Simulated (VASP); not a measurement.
# Li4F (P6/mmm) in VASP: further runs

The runs below take Li4F through single point, with PBE.

Program: VASP 6.6.1. These are calculated values, not measurements. Logs are shortened: lines on timing, memory, paths and dates and some standing lists are left out, and cuts for length are marked.

## 1. The cell of the first run

It takes space group P6/mmm (No. 191, hexagonal). The conventional cell has a = 3.509 Å, b = 3.509 Å, c = 3.515 Å, α = 90.00°, β = 90.00°, γ = 120.00°. Li (site symmetry 3m) has 1 Li at 1.06 Å within 1.4 Å. Within 3.1 Å of F (site symmetry 6/mmm) lie 24 Li at 2.37 to 3.05 Å.

The cell was generated, and may not be a known phase.

## 2. Single point, PBE, collinear spin

The input, INCAR:

```
  PREC = Accurate
  ENCUT = 750
  EDIFF = 1E-6
  ISMEAR = 0
  SIGMA = 0.1
  LREAL = False
  LASPH = True
  NELM = 200
  ALGO = Normal
  ISIF = 2
  LWAVE = False
  LCHARG = False
  ISPIN = 2
  MAGMOM = 0 0 0 0 1
  LORBIT = 11
  GGA = PE
  NBANDS = 22
  GGA_COMPAT = False
```

The input, KPOINTS:

```
Automatic mesh
0
Gamma
  6 6 6
```

The input, POSCAR:

```
Li4F
1.0
    3.5089125000      0.0000000000      0.0000000000
   -1.7544562500      3.0388073700      0.0000000000
    0.0000000000      0.0000000000      3.5147496300
Li F
4 1
Direct
    0.3333333300      0.6666666700      0.1502010700
    0.3333333300      0.6666666700      0.8497989300
    0.6666666700      0.3333333300      0.8497989300
    0.6666666700      0.3333333300      0.1502010700
    0.0000000000      0.0000000000      0.5000000000
```

Potentials or basis: VASP PAW PBE potentials, release 64 (Li_sv, F).

Launch:

```
cat potpaw_PBE.64/Li_sv/POTCAR potpaw_PBE.64/F/POTCAR > POTCAR
mpirun -np 1 vasp_std > vasp.out
```

OUTCAR:

```text
PREC = Accurate
   ENCUT = 750
   EDIFF = 1E-6
   ISMEAR = 0
   LREAL = False
   LASPH = True
   NELM = 200
   ISIF = 2
   ISPIN = 2
   LORBIT = 11
   GGA = PE

 ion  position               nearest neighbor table
   1  0.333  0.667  0.150-   2 1.06   4 2.03   4 2.03   4 2.03   3 2.28   3 2.28   3 2.28   2 2.46

   2  0.333  0.667  0.850-   1 1.06   3 2.03   3 2.03   3 2.03   4 2.28   4 2.28   4 2.28   1 2.46

   3  0.667  0.333  0.850-   4 1.06   2 2.03   2 2.03   2 2.03   1 2.28   1 2.28   1 2.28   4 2.46

   4  0.667  0.333  0.150-   3 1.06   1 2.03   1 2.03   1 2.03   2 2.28   2 2.28   2 2.28   3 2.46

   5  0.000  0.000  0.500-

 -----------------------------------------------------------------------------
|                                                                             |
|           W    W    AA    RRRRR   N    N  II  N    N   GGGG   !!!           |
|           W    W   A  A   R    R  NN   N  II  NN   N  G    G  !!!           |
|           W    W  A    A  R    R  N N  N  II  N N  N  G       !!!           |
|           W WW W  AAAAAA  RRRRR   N  N N  II  N  N N  G  GGG   !            |
|           WW  WW  A    A  R   R   N   NN  II  N   NN  G    G                |
|           W    W  A    A  R    R  N    N  II  N    N   GGGG   !!!           |
|                                                                             |
|     The distance between some ions is very small. Please check the          |
|     nearest-neighbor list in the OUTCAR file.                               |
|     I HOPE YOU KNOW WHAT YOU ARE DOING!                                     |
|                                                                             |
 -----------------------------------------------------------------------------

  LATTYP: Found a hexagonal cell.
 ALAT       =     3.5089125000
 C/A-ratio  =     1.0016635154

  Lattice vectors:

 A1 = (   3.5089125000,   0.0000000000,   0.0000000000)
 A2 = (  -1.7544562500,   3.0388073700,   0.0000000000)
 A3 = (   0.0000000000,   0.0000000000,   3.5147496300)

Analysis of symmetry for initial positions (statically):
=====================================================================
 Subroutine PRICEL returns:
 Original cell was already a primitive cell.

 Routine SETGRP: Setting up the symmetry group for a
 hexagonal supercell.

 Subroutine GETGRP returns: Found 24 space group operations
 (whereof 24 operations were pure point group operations)
 out of a pool of 24 trial point group operations.

The static configuration has the point symmetry D_6h.

Analysis of symmetry for dynamics (positions and initial velocities):
=====================================================================
 Subroutine PRICEL returns:
 Original cell was already a primitive cell.

 Routine SETGRP: Setting up the symmetry group for a
 hexagonal supercell.

 Subroutine GETGRP returns: Found 24 space group operations
 (whereof 24 operations were pure point group operations)
 out of a pool of 24 trial point group operations.

The dynamic configuration has the point symmetry D_6h.

Analysis of structural, dynamic, and magnetic symmetry:
=====================================================================
 Subroutine PRICEL returns:
 Original cell was already a primitive cell.

 Routine SETGRP: Setting up the symmetry group for a
 hexagonal supercell.

 Subroutine GETGRP returns: Found 24 space group operations
 (whereof 24 operations were pure point group operations)
 out of a pool of 24 trial point group operations.

The overall configuration has the point symmetry D_6h.

 Subroutine INISYM returns: Found 24 space group operations
 (whereof 24 operations are pure point group operations),
 and found     1 'primitive' translations

----------------------------------------------------------------------------------------

                                     Primitive cell

  volume of cell :      37.4775

[... 55 lines left out ...]
  0.166667  0.166667  0.000000      6.000000
  0.333333  0.166667  0.000000     12.000000
[... 16 lines left out ...]
  0.166667  0.000000  0.500000      6.000000
  0.333333  0.000000  0.500000      6.000000
 [... further k-points ...]
   k-points           NKPTS =     28   k-points in BZ     NKDIM =     28   number of bands    NBANDS=     22
   number of dos      NEDOS =    301   number of ions     NIONS =      5
   total plane-waves  NPLWV =  32768
   dimension x,y,z NGX =    32 NGY =   32 NGZ =   32
   dimension x,y,z NGXF=    64 NGYF=   64 NGZF=   64
   ions per type =               4   1
   NGX,Y,Z   is equivalent  to a cutoff of  15.16, 15.16, 15.14 a.u.
   NGXF,Y,Z  is equivalent  to a cutoff of  30.32, 30.32, 30.27 a.u.
 SYSTEM =  unknown system
   PREC   = accura    normal or accurate (medium, high low for compatibility)
   ISTART =      0    job   : 0-new  1-cont  2-samecut
   ICHARG =      2    charge: 1-file 2-atom 10-const
   ISPIN  =      2    spin polarized calculation?
   LNONCOLLINEAR =      F non collinear calculations
   LSORBIT =      F    spin-orbit coupling
   LASPH  =      T    aspherical Exc in radial PAW
   ENCUT  =  750.0 eV  55.12 Ry    7.42 a.u.   7.84  7.84  7.85*2*pi/ulx,y,z
   NELM   =    200;   NELMIN=  2; NELMDL= -5     # of ELM steps
   EDIFF  = 0.1E-05   stopping-criterion for ELM
   LREAL  =      F    real-space projection
   EDIFFG = 0.1E-04   stopping-criterion for IOM
   NSW    =      0    number of steps for IOM
   IBRION =     -1    ionic relax: 0-MD 1-quasi-New 2-CG
   NFREE  =      0    steps in history (QN), initial steepest desc. (CG)
   ISIF   =      2    stress and relaxation
   ISYM   =      2    0-nonsym 1-usesym 2-fastsym
   POTIM  = 0.5000    time-step for ionic-motion
   TEBEG  =    0.0;   TEEND  =   0.0 temperature during run
   PSTRESS=    0.0 pullay stress
   NELECT =      19.0000    total number of electrons
   NUPDOWN=      -1.0000    fix difference up-down
   EMIN   =  10.00;   EMAX   =-10.00  energy-range for DOS
   EFERMI =   0.00;   METHOD = LEGACY
   ISMEAR =     0;   SIGMA  =   0.10  broadening in eV -4-tet -1-fermi 0-gaus
   EFERMI_NEDOS =   21; number of points for ismear=-14 and -15
   IALGO  =     38    algorithm
   IMIX   =      4    mixing-type and parameters
     AMIX     =   0.40;   BMIX     =  1.00
     AMIX_MAG =   1.60;   BMIX_MAG =  1.00
  volume/ion in A,a.u.               =       7.50        50.58
  Fermi-wavevector in a.u.,A,eV,Ry     =   1.305377  2.466805 23.184456  1.704009
  Thomas-Fermi vector in A             =   2.436250
   LORBIT       =     11    0 simple, 1 ext, 2 COOP (PROOUT), +10 PAW based schemes
   GGA     = PE    functional components
   LHFCALC =     F    Hartree Fock is set to
   AEXX    =    0.0000 exact exchange contribution
   IVDW    =     0    specifies the selected vdW correction
   LEPSILON=     F    determine dielectric tensor
   LRPA    =     F    only Hartree local field effects (RPA)
 spin polarized calculation
 Gauss-broadening in eV      SIGMA  =   0.10
  energy-cutoff  :      750.00
  volume of cell :       37.48
 maximum number of plane-waves:      1773
 NGX is ok and might be reduce to    32

 number of electron      19.0000008 magnetization      -0.0126732

 number of electron      19.0000008 magnetization       0.0021308

 Free energy of the ion-electron system (eV)
  ---------------------------------------------------
  ext. energy  EPLUGINS =         0.00000000
  ---------------------------------------------------
  free energy    TOTEN  =         3.14731592 eV

  energy without entropy =        3.15996926  energy(sigma->0) =        3.15364259

 E-fermi :   6.3642     XC(G=0): -10.1779

 val. band max:        6.2909854842   @ k =   0.3333   0.1667   0.5000
 cond. band min:       6.3952572071   @ k =   0.3333   0.1667   0.1667
 fundamental gap:      0.1042717229
 Fermi energy:         6.3641617207

 spin component 1

 k-point     1 :       0.0000    0.0000    0.0000
  band No.  band energies     occupation
      1     -46.9354      1.00000
      2     -46.4470      1.00000
      3     -41.0547      1.00000
      4     -40.7460      1.00000
      5     -19.4622      1.00000
      6      -0.9895      1.00000
[... 565 lines left out ...]
     20      23.2419      0.00000
     21      23.9708      0.00000

 [... further k-points ...]

 spin component 2

 k-point     1 :       0.0000    0.0000    0.0000
  band No.  band energies     occupation
      1     -46.9351      1.00000
      2     -46.4467      1.00000
      3     -41.0545      1.00000
      4     -40.7458      1.00000
      5     -19.4619      1.00000
      6      -0.9893      1.00000
[... 565 lines left out ...]
     20      23.2428      0.00000
     21      23.9717      0.00000

 [... further k-points ...]

 [bands above 21 left out]

------------------------ aborting loop because EDIFF is reached ----------------------------------------

  FORCE on cell =-STRESS in cart. coord.  units (eV):
  Direction    XX          YY          ZZ          XY          YZ          ZX
  --------------------------------------------------------------------------------------
  -------------------------------------------------------------------------------------
  Total        8.3709290      8.3709290     39.1919406      0.0000000     -0.0000000      0.0000000
  in kB      357.8608076    357.8608089   1675.4722800      0.0000000     -0.0000000      0.0000000
  external PRESSURE =     797.0646321 kB  Pullay stress =       0.0000000 kB

 VOLUME and BASIS-vectors are now :
 -----------------------------------------------------------------------------
  energy-cutoff  :      750.00
  volume of cell :       37.48
      direct lattice vectors                 reciprocal lattice vectors
     3.508912500  0.000000000  0.000000000     0.284988583  0.164538235  0.000000000
    -1.754456250  3.038807370  0.000000000     0.000000000  0.329076469  0.000000000
     0.000000000  0.000000000  3.514749630     0.000000000  0.000000000  0.284515287

 POSITION                                       TOTAL-FORCE (eV/Angst)
 -----------------------------------------------------------------------------------
     -0.00000      2.02587      0.52792         0.000000     -0.000000     15.529639
     -0.00000      2.02587      2.98683         0.000000     -0.000000    -15.529639
      1.75446      1.01294      2.98683        -0.000000      0.000000    -15.529639
      1.75446      1.01294      0.52792        -0.000000      0.000000     15.529639
      0.00000      0.00000      1.75737         0.000000      0.000000      0.000000
 -----------------------------------------------------------------------------------
    total drift:                               -0.000000      0.000000     -0.000000

  FREE ENERGIE OF THE ION-ELECTRON SYSTEM (eV)
  ---------------------------------------------------
  free  energy   TOTEN  =         3.1473159227 eV

  energy  without entropy=        3.1599692612  energy(sigma->0) =        3.15364259

 total charge

# of ion       s       p       d       tot
------------------------------------------
    1        2.050   0.364   0.000   2.414
    2        2.050   0.364   0.000   2.414
    3        2.050   0.364   0.000   2.414
    4        2.050   0.364   0.000   2.414
    5        1.784   4.226   0.000   6.009
--------------------------------------------------
tot          9.983   5.683   0.000  15.666

 magnetization (x)

# of ion       s       p       d       tot
------------------------------------------
    1        0.000   0.001   0.000   0.001
    2        0.000   0.001   0.000   0.001
    3        0.000   0.001   0.000   0.001
    4        0.000   0.001   0.000   0.001
    5       -0.000   0.000   0.000   0.000
--------------------------------------------------
tot          0.000   0.002   0.000   0.002
```

Run time: 78 s. Hardware: 1 thread of Intel Xeon (Emerald Rapids), shared host; peak memory 0.22 GiB.

Results:

* Free energy: 3.1473 eV
* Pressure: 79.7 GPa
* Largest force: 15.530 eV/Å
* Net moment: 0.00 μB per cell
* Valence electrons inside the program's atomic spheres: Li 2.41; F 6.01

Forces on the atoms (eV/Å):
```
Li    0.000   0.000  15.530
Li    0.000   0.000 -15.530
Li    0.000   0.000 -15.530
Li    0.000   0.000  15.530
F     0.000   0.000   0.000
```

Levels at points of the mesh, in eV from the Fermi level:
Spin up:
```csv
k point,band 5,band 6,band 7,band 8,band 9,band 10,band 11,band 12,band 13,band 14
"(0.00, 0.00, 0.00)",-25.83,-7.35,-7.35,-7.17,-2.52,0.27,0.27,1.67,6.28,6.59
"(0.50, 0.00, 0.00)",-25.76,-8.55,-7.84,-7.02,-3.01,-0.34,1.31,4.10,4.79,6.59
"(0.00, 0.00, 0.50)",-25.79,-7.98,-7.23,-7.23,-2.42,1.25,1.34,1.34,5.82,5.82
"(0.50, 0.00, 0.50)",-25.71,-8.54,-8.17,-7.51,-0.83,-0.43,1.25,1.30,1.95,7.71
```
Spin down:
```tsv
k point	band 7	band 8	band 9	band 10	band 11	band 12
(0.00, 0.00, 0.00)	-7.35	-7.17	-2.52	0.27	0.27	1.67
(0.50, 0.00, 0.00)	-7.84	-7.02	-3.01	-0.34	1.31	4.10
(0.00, 0.00, 0.50)	-7.23	-7.23	-2.42	1.25	1.35	1.35
(0.50, 0.00, 0.50)	-8.17	-7.51	-0.82	-0.43	1.25	1.30
```

Caveat: atoms lie so close that the PAW spheres overlap strongly, which falsifies energies and pressures; the stress differs along the axes, from 36 to 168 GPa; forces of over 1 eV/Å act on the atoms, so gaps and moduli don't describe the material at rest.

## 3. Single point, PBE, collinear spin

This run uses another cell than the first one, of 17.82 Å³/atom.

The input, INCAR:

```
ALGO = Normal
EDIFF = 1E-6
ENCUT = 750
GGA = PE
GGA_COMPAT = F
ISIF = 2
ISMEAR = 0
ISPIN = 2
LASPH = T
LCHARG = T
LELF = T
LORBIT = 11
LREAL = F
LVHAR = T
LWAVE = F
MAGMOM = 0 0 0 0 1
NBANDS = 22
NELM = 200
PREC = Accurate
SIGMA = 0.1
```

The input, KPOINTS:

```
k-points
0
Gamma
  6 6 4
```

The input, POSCAR:

```
Li4F
1.0
    4.2821344948      0.0000000000      0.0000000000
   -2.1410672474      3.7084372549      0.0000000000
    0.0000000000      0.0000000000      5.6112856488
Li F
4 1
Direct
    0.3333333333      0.6666666667      0.2484691397
    0.3333333333      0.6666666667      0.7515308603
    0.6666666667      0.3333333333      0.7515308603
    0.6666666667      0.3333333333      0.2484691397
    0.0000000000      0.0000000000      0.5000000000
```

Potentials or basis: VASP PAW PBE potentials, release 64 (Li_sv, F).

Launch:

```
cat potpaw_PBE.64/Li_sv/POTCAR potpaw_PBE.64/F/POTCAR > POTCAR
mpirun -np 1 vasp_std > vasp.out
```

Run time: 2.5 min. Hardware: 1 thread of Intel Xeon (Emerald Rapids), shared host; peak memory 0.37 GiB.

The run converged. Its results:

```yaml
Free_energy: -11.3674 eV
Pressure: 0.0 GPa
Largest_force: 0.019 eV/Å
Net_moment: -0.01 μB per cell
Valence_electrons_inside_the_program's_atomic_spheres: Li 2.07; F 5.98
```

Forces on the atoms (eV/Å):
```
Li   0.000  0.000  0.019
Li   0.000  0.000 -0.019
Li   0.000  0.000 -0.019
Li   0.000  0.000  0.019
F    0.000  0.000  0.000
```

Stress tensor (GPa, compression positive):
```
-0.07  0.00  0.00
 0.00 -0.07  0.00
 0.00  0.00  0.05
```

Levels at points of the mesh, in eV from the Fermi level:
Spin up:
```
           k point  band 6  band 7  band 8  band 9  band 10  band 11  band 12  band 13  band 14  band 15
(0.00, 0.00, 0.00)   -5.02   -5.02   -5.02   -3.06    -0.66     2.82     2.92     2.92     6.04     6.04
(0.50, 0.00, 0.00)   -5.60   -5.16   -4.96   -1.04    -0.59     1.72     2.07     2.43     3.52     3.73
(0.00, 0.00, 0.50)   -5.18   -5.01   -5.01   -2.25    -1.70     3.94     3.94     4.04     4.04     4.99
(0.50, 0.00, 0.50)   -5.58   -5.15   -5.04   -0.61    -0.09     0.47     1.07     2.39     3.53     5.36
```
Spin down:
| k point | band 8 | band 9 | band 10 | band 11 | band 12 | band 13 |
| --- | --- | --- | --- | --- | --- | --- |
| (0.00, 0.00, 0.00) | -5.02 | -3.06 | -0.66 | 2.81 | 2.91 | 2.91 |
| (0.50, 0.00, 0.00) | -4.96 | -1.05 | -0.60 | 1.71 | 2.06 | 2.42 |
| (0.00, 0.00, 0.50) | -5.01 | -2.26 | -1.70 | 3.94 | 3.94 | 4.03 |
| (0.50, 0.00, 0.50) | -5.04 | -0.62 | -0.10 | 0.47 | 1.07 | 2.38 |
